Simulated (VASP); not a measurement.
HoSi2O, 4 atoms in the cell. It takes space group P6/mmm (No. 191, hexagonal). Conventional cell: a = 4.306 Å, b = 4.306 Å, c = 4.303 Å, α = 90.00°, β = 90.00°, γ = 120.00°. Within 2.8 Å of Ho (site symmetry 6/mmm) lie 2 O at 2.15 Å. Within 3.3 Å of Si (site symmetry -6m2) lie 3 O at 2.49 Å and 3 Si at 2.49 Å and 6 Ho at 3.29 Å. Within 2.8 Å of O (site symmetry 6/mmm) lie 2 Ho at 2.15 Å and 6 Si at 2.49 Å. The cell was generated, and may not be a known phase.

| Quantity | Value |
| --- | --- |
| Program | VASP 6.6.1 |
| Task | single point |
| Functional | PBE |
| Potentials or basis | VASP PAW PBE potentials, release 64 (Ho, Si, O) |
| Cutoff | 800 eV |
| k mesh | 6 × 6 × 4 |
| Occupations | gaussian, width 0.1 eV |
| Spin | no spin polarisation |
| Dipole correction | no |
| Second try | not_converged |
| Further INCAR settings | ALGO = All; EDIFF = 1e-06; NBANDS = 26 |

Potentials or basis: VASP PAW PBE potentials, release 64 (Ho, Si, O).

Launch:

```sh
$ cat potpaw_PBE.64/Ho/POTCAR potpaw_PBE.64/Si/POTCAR potpaw_PBE.64/O/POTCAR > POTCAR
$ mpirun -np 4 vasp_std > vasp.out
```

Hardware: 4 MPI ranks on Intel(R) Xeon(R) Platinum 8375C CPU @ 2.90GHz (Ice Lake), on a shared host.

Question: How long does it take, and how much memory?

Answer: Run time: 2.2 min on 4 MPI ranks on Intel(R) Xeon(R) Platinum 8375C CPU @ 2.90GHz (Ice Lake) (shared host), peak memory 0.34 GiB a rank. Counts: scf iterations 80, k points 21.
